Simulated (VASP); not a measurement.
## W: electric field gradients with PBE

The system is W.

```
W
1.0
    -1.59227    1.59227    1.59227
     1.59227   -1.59227    1.59227
     1.59227    1.59227   -1.59227
W
1
Cartesian
  0.0000 0.0000 0.0000
```

```
Program                : VASP 6.6.1
Task                   : electric field gradients
Functional             : PBE
Potentials or basis    : VASP PAW PBE potentials, release 64 (W_sv)
Cutoff                 : 520 eV
k mesh                 : 14 × 14 × 14
Occupations            : fermi-dirac, width 0.08 eV
Spin                   : no spin polarisation
Dipole correction      : no
Further INCAR settings : ALGO = Normal; EDIFF = 1e-08; NBANDS = 13
```

| Property | Result |
| --- | --- |
| Pressure | 0.5 GPa |
| Band gap on the k mesh | zero (band 7 reaches 16.20 eV, above the bottom of band 8 at 9.97 eV) |

Levels at points of the mesh, in eV from the Fermi level:
```csv
k point,band 3,band 4,band 5,band 6,band 7,band 8,band 9,band 10,band 11,band 12
"(0.00, 0.00, 0.00)",-37.87,-37.87,-9.60,-1.27,-1.27,-1.27,2.15,2.15,14.41,14.41
"(0.50, 0.00, 0.00)",-38.27,-37.88,-6.22,-3.55,0.55,2.03,2.99,5.91,10.71,11.37
"(0.50, 0.50, 0.50)",-38.72,-38.72,-5.75,-5.75,4.96,4.96,4.96,8.03,8.03,8.03
```

Wall time 12 s on 1 thread of Intel(R) Xeon(R) Platinum 8488C (Sapphire Rapids) (shared host), peak memory 0.15 GiB.

Caveat: without QUAD_EFG the Cq values of the log hold for a quadrupole moment of 1 mb, not for the nuclei; spin-orbit coupling is left out, which moves the levels of the heavy elements.
